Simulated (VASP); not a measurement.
Input of a VASP 6.6.1 run:

The input INCAR:

```
SYSTEM = SmBeB4
ALGO     = Normal         ! electronic algorithm
EDIFF    = 1E-6           ! SCF threshold, eV
ENCUT    = 600            ! plane-wave cutoff, eV
GGA      = PE             ! functional
GGA_COMPAT= .False.      
ISIF     = 2              ! what is computed and relaxed
ISMEAR   = 0              ! smearing method
LASPH    = .True.         ! aspherical terms in the spheres
LCHARG   = .False.        ! write CHGCAR
LMAXMIX  = 6              ! l up to which the mixer works
LREAL    = .False.        ! projectors in reciprocal space
LWAVE    = .False.        ! write WAVECAR
NBANDS   = 24             ! bands
NELM     = 200            ! most SCF steps
PREC     = Accurate       ! precision mode
SIGMA    = 0.1            ! smearing width, eV
```

File KPOINTS:

```
k-points
0
Gamma
  10 10 10
  0 0 0
```

The input POSCAR:

```
SmBeB4
1.0
    0.0000000000      3.2126140848      3.2126140848
    3.2126140848      0.0000000000      3.2126140848
    3.2126140848      3.2126140848      0.0000000000
Sm Be B
1 1 4
Direct
    0.2500000000      0.2500000000      0.2500000000
    0.0000000000      0.0000000000      0.0000000000
    0.6524196250      0.6524196250      0.0427411251
    0.6524196250      0.0427411251      0.6524196250
    0.0427411251      0.6524196250      0.6524196250
    0.6524196250      0.6524196250      0.6524196250
```

Potentials or basis: VASP PAW PBE potentials, release 64 (Sm, Be, B).

Run with:

```console
$ cat potpaw_PBE.64/Sm/POTCAR potpaw_PBE.64/Be/POTCAR potpaw_PBE.64/B/POTCAR > POTCAR
$ mpirun -np 1 vasp_std > vasp.out
```

(1) What does it give for the pressure?

(2) What does it give for the band gap on the k mesh?

(3) What does it give for the largest force?

Answers

(1) -9.0 GPa.

(2) zero (bands 15 and 16 overlap by 0.03 eV).

(3) 0.154 eV/Å.

Caveat: the cell stands under tension; spin-orbit coupling is left out, which moves the levels of the heavy elements; semilocal functionals describe open f shells poorly, which spoils levels, moments and volumes.

Timing: the PBE single point behind this (6 atoms in its input) needed 8.9 min of wall time on one MPI rank of Intel Xeon 8481C. The host was shared with other jobs, which can slow a run.
